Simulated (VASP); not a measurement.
A run of VASP 6.6.1 is set up as follows.

File INCAR:

```
SYSTEM = YN
PREC = Accurate
ENCUT = 600
EDIFF = 1E-6
ISMEAR = 0
SIGMA = 0.06802846561497
LREAL = .FALSE.
LASPH = .TRUE.
NELM = 120
ALGO = Normal
ISIF = 2
LWAVE = .FALSE.
LCHARG = .FALSE.
GGA = PE
NBANDS = 15
GGA_COMPAT = .FALSE.
```

KPOINTS

```
Automatic mesh
0
G
  6 6 6
  0 0 0
```

The input POSCAR:

```
YN
1.0
    0.0000000000      2.6479930000      2.6479930000
    2.6479930000      0.0000000000      2.6479930000
    2.6479930000      2.6479930000      0.0000000000
Y N
1 1
Direct
    0.0000000000      0.0000000000      0.0000000000
    0.7500000000      0.7500000000      0.7500000000
```

Potentials or basis: VASP PAW PBE potentials, release 64 (Y_sv, N).

The run is started by

```console
$ cat potpaw_PBE.64/Y_sv/POTCAR potpaw_PBE.64/N/POTCAR > POTCAR
$ mpirun -np 1 vasp_std > vasp.out
```

(1) Estimate the pressure.

(2) Predict the band gap on the k mesh.

Results:

(1) -1.3 GPa.

(2) 2.03 eV, indirect (least direct gap 2.23 eV).

Timing: the PBE single point behind this (2 atoms in its input) took 16 s on one MPI rank of Intel Xeon 6975P-C. The host was shared with other jobs.
